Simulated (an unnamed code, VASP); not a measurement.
# One calculation of Zn, two programs

File INCAR:

```
PREC = Accurate ; ENCUT = 520
EDIFF = 1E-7 ; ISMEAR = 0
SIGMA = 0.15 ; LREAL = F
LASPH = T ; NELM = 60
ALGO = Fast ; ISIF = 2
LWAVE = F ; LCHARG = F
GGA = PS ; NBANDS = 19
```

The input KPOINTS:

```
Automatic mesh
0
Gamma
  24 24 10
```

Contents of POSCAR:

```
Zn
1.0
    2.7047700240      0.0000000000      0.0000000000
   -1.3523850120      2.3423995522      0.0000000000
    0.0000000000      0.0000000000      4.8724995000
Zn
2
Direct
    0.3333333333      0.6666666667      0.2500000000
    0.6666666667      0.3333333333      0.7500000000
```

Input for the unnamed code:

```yaml
crystal:
  lattice:
    - [2.704770024, 0.0, 0.0]
    - [-1.352385012, 2.3423995522, 0.0]
    - [0.0, 0.0, 4.8724995]
  atoms:
    - { symbol: Zn, position: [0.3333333333, 0.6666666667, 0.25] }
    - { symbol: Zn, position: [0.6666666667, 0.3333333333, 0.75] }
basis:
  ecutwfc: 420
kpoints:
  mp_grid: { grid: [24, 24, 10] }
hamiltonian:
  xc: pbesol
scf:
  occupations: { method: gaussian, width: 0.15 }
output:
  forces: true
  stress: true
  eigenvalues: true
```

Change from the starting cell: strain +0.015 along x and y, -0.015 along z, atoms carried along.

Alike in both runs: task single point; functional PBEsol; k mesh 24 × 24 × 10; occupations gaussian, width 0.15 eV; no spin polarisation.

```csv
,VASP,unnamed code
version,VASP 6.6.1,unnamed code
potentials or method,"VASP PAW PBE potentials, release 64 (Zn)","scalar-relativistic, plane waves, PAW"
plane-wave cutoff (eV),520,420
valence electrons in the cell,24,24
```

```tsv
	VASP	unnamed code	unnamed code less VASP
gap on the k mesh at the Fermi level (eV)	none	none	-
pressure (GPa)	-6.1	-6.6	-0.55
traceless stress, the component that is largest in VASP (GPa)	1.67	1.79	+0.120
```

VASP's potentials were made for PBE, not for PBEsol. A gap of «none» marks a metal or a gap that the smearing closes.

Run times:

- unnamed code: 12 s of wall time on 1 thread of an Arm Neoverse V1, started by `dft run input.yaml --threads 1 --pin off --max-ram 2560MiB --backend cpu --events-out ev --progress --plain --runs-dir out`.

Each run was timed once on a shared host, so it is rough. A time includes anything else that the run computed. The unnamed code was a development build. These times show the scale of the cost.
